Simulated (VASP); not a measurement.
# Al3InAs4 (P1) in VASP: notebook, part 2 of 3

VASP 6.6.1. Earlier steps stand in the parts before.

### 3 Relaxation of volume and atoms at fixed shape, PBEsol

This run uses another cell than the first one, of 24.11 Å³/atom.

The input, INCAR:

```
PREC     = Accurate       # precision mode
ENCUT    = 600            # plane-wave cutoff, eV
EDIFF    = 1E-6           # SCF threshold, eV
ISMEAR   = -1             # smearing method
SIGMA    = 0.05           # smearing width, eV
LREAL    = Auto         
LASPH    = T              # aspherical terms in the spheres
NELM     = 60             # most SCF steps
ALGO     = Normal         # electronic algorithm
ISIF     = 8              # what is computed and relaxed
LWAVE    = F              # write WAVECAR
LCHARG   = F              # write CHGCAR
GGA      = PS             # functional
IBRION   = 2              # ionic algorithm
NSW      = 100            # ionic steps
EDIFFG   = -0.03          # ionic threshold
ISYM     = 0            
LUSENCCL = F
```

The input, KPOINTS:

```
Automatic mesh
0
Gamma
  1 1 1
  0.25 0.25 0.25
```

The input, POSCAR:

```
Al3InAs4
1.0
   11.5548170000      0.0000000000      0.0000000000
    0.0000000000     11.5548170000      0.0000000000
    0.0000000000      0.0000000000     11.5548170000
Al As In
24 32 8
Direct
    0.0025640000      0.0019310000      0.0000390000
    0.9998140000      0.0000400000      0.5006700000
    0.9991430000      0.5004280000      0.0003820000
    0.9996570000      0.4980530000      0.5010870000
    0.5008750000      0.9992730000      0.9981990000
    0.5037160000      0.0003760000      0.4983700000
    0.5015180000      0.4976090000      0.9996580000
    0.5007310000      0.5019920000      0.5006870000
    0.2534410000      0.2524680000      0.4978040000
    0.2488060000      0.7500310000      0.9994860000
    0.7512830000      0.2499960000      0.5019960000
    0.7491670000      0.7504080000      0.9988100000
    0.7514510000      0.7528940000      0.5023360000
    0.2505220000      0.0005850000      0.7491420000
    0.2502090000      0.4982190000      0.7476700000
    0.7498460000      0.0003820000      0.2503890000
    0.7499790000      0.5004970000      0.2503610000
    0.0015660000      0.2495950000      0.2509350000
    0.0000580000      0.2496580000      0.7509960000
    0.0000970000      0.7531260000      0.2529310000
    0.0003950000      0.7491600000      0.7523440000
    0.4968900000      0.2511870000      0.7483690000
    0.4993560000      0.7509570000      0.2502360000
    0.5000000000      0.7498250000      0.7512550000
    0.1227130000      0.1243710000      0.1238570000
    0.1228720000      0.1265550000      0.6286210000
    0.1290010000      0.6244660000      0.1269820000
    0.1257520000      0.6270370000      0.6241450000
    0.6242480000      0.1262580000      0.1247350000
    0.6256810000      0.1255560000      0.6235310000
    0.6263290000      0.6246080000      0.1248040000
    0.6222400000      0.6252940000      0.6253900000
    0.3750730000      0.3765320000      0.1239590000
    0.3730060000      0.3748540000      0.6248020000
    0.3763670000      0.8754440000      0.1219110000
    0.3759230000      0.8732580000      0.6251680000
    0.8742120000      0.3758730000      0.1265550000
    0.8749060000      0.3771160000      0.6258920000
    0.8757910000      0.8748130000      0.1239050000
    0.8789400000      0.8740740000      0.6258770000
    0.3766340000      0.1259140000      0.3773930000
    0.3748670000      0.1242040000      0.8736220000
    0.3747650000      0.6262000000      0.3752040000
    0.3730130000      0.6266600000      0.8725330000
    0.8767600000      0.1254510000      0.3739290000
    0.8755070000      0.1255420000      0.8728530000
    0.8762320000      0.6235550000      0.3750090000
    0.8745660000      0.6254930000      0.8728370000
    0.1261820000      0.3754430000      0.3768000000
    0.1254360000      0.3734230000      0.8769430000
    0.1214680000      0.8766180000      0.3767430000
    0.1257200000      0.8727520000      0.8762970000
    0.6244140000      0.3771180000      0.3761410000
    0.6253740000      0.3748590000      0.8774180000
    0.6263810000      0.8776330000      0.3740730000
    0.6246860000      0.8768010000      0.8750050000
    0.2502820000      0.2497310000      0.9984220000
    0.2493130000      0.7509880000      0.5024920000
    0.7493520000      0.2499340000      0.9998160000
    0.2507690000      0.9968390000      0.2517300000
    0.2523580000      0.4975880000      0.2473370000
    0.7507370000      0.0006170000      0.7472290000
    0.7487410000      0.4985770000      0.7463100000
    0.5000080000      0.2522940000      0.2519300000
```

Potentials or basis: VASP PAW PBE potentials, release 64 (Al, As, In_d).

On the command line:

```console
$ cat potpaw_PBE.64/Al/POTCAR potpaw_PBE.64/As/POTCAR potpaw_PBE.64/In_d/POTCAR > POTCAR
$ mpirun -np 1 vasp_std > vasp.out
```

Run time: 22 min. Hardware: 1 × NVIDIA H100 80GB with 1 thread of AMD EPYC 7R13 (Zen 3), shared host; peak memory 2.7 GiB.

Results (log left out):

```yaml
Free_energy: -309.0560 eV
Relaxed_volume: 24.11 Å³/atom
Relaxed_cell: a = 11.556 Å, b = 11.556 Å, c = 11.556 Å, α = 90.00°, β = 90.00°, γ = 90.00°
Space_group_after_relaxing_to_0.1_Å: P1 (No. 1)
Energy_gained_by_relaxing: 37.9 meV/atom
Ionic_steps: 14
Pressure_after_relaxing: 0.0 GPa
Largest_force_after_relaxing: 0.022 eV/Å
Band_gap_on_the_k_mesh: 1.83 eV
```

Forces on the atoms (eV/Å):
```
Al   0.002  0.000 -0.004
Al  -0.004 -0.001  0.002
Al   0.010 -0.004 -0.009
Al   0.002 -0.007  0.002
Al  -0.007  0.000  0.003
Al  -0.009  0.005  0.004
Al  -0.005 -0.007  0.000
Al  -0.001 -0.012  0.005
Al   0.002  0.001  0.003
Al   0.005  0.006 -0.002
Al  -0.003 -0.002  0.005
Al   0.001 -0.003  0.002
Al  -0.007  0.004 -0.005
Al   0.003  0.010  0.007
Al   0.001  0.001 -0.002
Al  -0.009  0.002  0.003
Al  -0.001 -0.003  0.003
Al   0.000 -0.002  0.001
Al   0.008 -0.007 -0.007
Al  -0.001  0.002 -0.001
Al   0.009  0.009 -0.009
Al  -0.003  0.003  0.007
Al  -0.001 -0.003  0.002
Al  -0.001 -0.004 -0.006
As   0.011  0.011  0.001
As   0.012  0.001 -0.001
As   0.010 -0.006 -0.007
As   0.004 -0.007  0.002
As  -0.003  0.006 -0.005
As  -0.006  0.007  0.001
As  -0.002 -0.008  0.004
As   0.001 -0.008  0.000
As  -0.006  0.002  0.001
As  -0.003 -0.009  0.005
As  -0.009  0.004  0.006
As  -0.001  0.005  0.006
As   0.001 -0.007 -0.005
As   0.000 -0.016 -0.004
As  -0.008  0.006  0.006
As  -0.009  0.005  0.000
As  -0.010  0.010 -0.014
As   0.007 -0.001  0.008
As  -0.006 -0.010 -0.005
As   0.000 -0.006  0.005
As  -0.006  0.005 -0.006
As  -0.005  0.011  0.008
As  -0.003 -0.003 -0.008
As   0.003  0.003  0.008
As   0.007 -0.004 -0.011
As   0.003  0.000 -0.001
As   0.017 -0.002 -0.014
As   0.005  0.012  0.002
As   0.006 -0.005 -0.008
As   0.002  0.006 -0.001
As  -0.005 -0.001  0.000
As  -0.002  0.003  0.009
In   0.004  0.006 -0.004
In   0.007  0.003 -0.007
In   0.001 -0.007  0.000
In  -0.001  0.011  0.001
In  -0.003 -0.002  0.013
In   0.006  0.002 -0.003
In  -0.006 -0.001  0.016
In  -0.001 -0.005 -0.002
```

Step by step:
```csv
step,energy change (eV),largest force (eV/Å),pressure (GPa),volume (Å³)
1,0.0000,1.9211,0.72,1542.73
2,-1.7066,0.7140,-0.77,1566.90
3,-1.8967,0.6395,-1.35,1578.99
4,-2.2475,0.3967,0.49,1533.52
5,-2.2475,0.4007,0.47,1534.03
6,-2.3714,0.1645,0.16,1540.02
7,-2.3919,0.1905,-0.01,1543.56
8,-2.4103,0.0760,-0.03,1543.74
9,-2.4133,0.0738,-0.03,1543.85
10,-2.4183,0.0499,0.03,1542.57
11,-2.4201,0.0535,0.09,1541.26
12,-2.4228,0.0369,-0.06,1544.60
13,-2.4228,0.0366,-0.06,1544.66
14,-2.4243,0.0225,0.00,1543.22
```

Final structure:
```
CELL_PARAMETERS angstrom
11.55605 0.00000 0.00000
0.00000 11.55605 0.00000
0.00000 0.00000 11.55605
ATOMIC_POSITIONS crystal
Al 0.00053 0.99648 0.99965
Al 0.99786 0.00195 0.50059
Al 0.99952 0.50484 0.00073
Al 0.99847 0.49831 0.50015
Al 0.50052 0.99419 0.99786
Al 0.50296 0.00022 0.50181
Al 0.50058 0.50610 0.99728
Al 0.50207 0.50192 0.50217
Al 0.24845 0.24999 0.50582
Al 0.25004 0.75006 0.99639
Al 0.75234 0.25059 0.49794
Al 0.75048 0.75018 0.00359
Al 0.75080 0.75062 0.49695
Al 0.25021 0.99964 0.74969
Al 0.24957 0.50019 0.74986
Al 0.75217 0.99649 0.25152
Al 0.75242 0.50440 0.25197
Al 0.99652 0.25047 0.25403
Al 0.00398 0.25040 0.74703
Al 0.99443 0.75046 0.24864
Al 0.00176 0.74987 0.75209
Al 0.49640 0.25045 0.74582
Al 0.50645 0.75034 0.24818
Al 0.49826 0.75046 0.75190
As 0.11209 0.12606 0.12530
As 0.12556 0.12279 0.62596
As 0.11910 0.63470 0.11967
As 0.11834 0.61772 0.63139
As 0.62550 0.11005 0.12563
As 0.62156 0.13330 0.61823
As 0.62798 0.62407 0.12473
As 0.61947 0.63499 0.61954
As 0.38166 0.38054 0.11786
As 0.37359 0.37798 0.62443
As 0.38056 0.86664 0.11920
As 0.38185 0.88194 0.63199
As 0.88149 0.38400 0.13282
As 0.88046 0.36780 0.61966
As 0.87397 0.87549 0.12444
As 0.88174 0.86728 0.61881
As 0.37379 0.12476 0.38863
As 0.38186 0.11720 0.86798
As 0.38787 0.62690 0.37463
As 0.37300 0.62535 0.87272
As 0.87269 0.12391 0.37502
As 0.88863 0.12486 0.87314
As 0.87593 0.62538 0.37602
As 0.87863 0.63269 0.88112
As 0.12041 0.36843 0.38216
As 0.11730 0.38371 0.86848
As 0.11105 0.87349 0.37577
As 0.12687 0.87571 0.87396
As 0.63463 0.38447 0.38272
As 0.61285 0.37477 0.87379
As 0.62635 0.87609 0.37531
As 0.62201 0.86637 0.88017
In 0.24809 0.24913 0.99403
In 0.24991 0.75033 0.50388
In 0.75224 0.25050 0.00195
In 0.24926 0.99760 0.24971
In 0.24769 0.50199 0.25011
In 0.75003 0.99845 0.74768
In 0.75023 0.50200 0.74749
In 0.50461 0.25092 0.25457
```

Levels at points of the mesh, in eV from the valence-band top:
```csv
k point,band 165,band 166,band 167,band 168,band 169,band 170,band 171,band 172
"(0.25, 0.25, 0.25)",-0.41,-0.32,-0.05,0.00,1.83,1.88,1.89,1.91
```

Caveat: the PAW data sets were made with another functional, which shifts forces and pressure a little; spin-orbit coupling is left out, which moves the levels of the heavy elements; a shifted mesh leaves out Γ, where band edges can lie.

(Continued in part 3 of 3.)
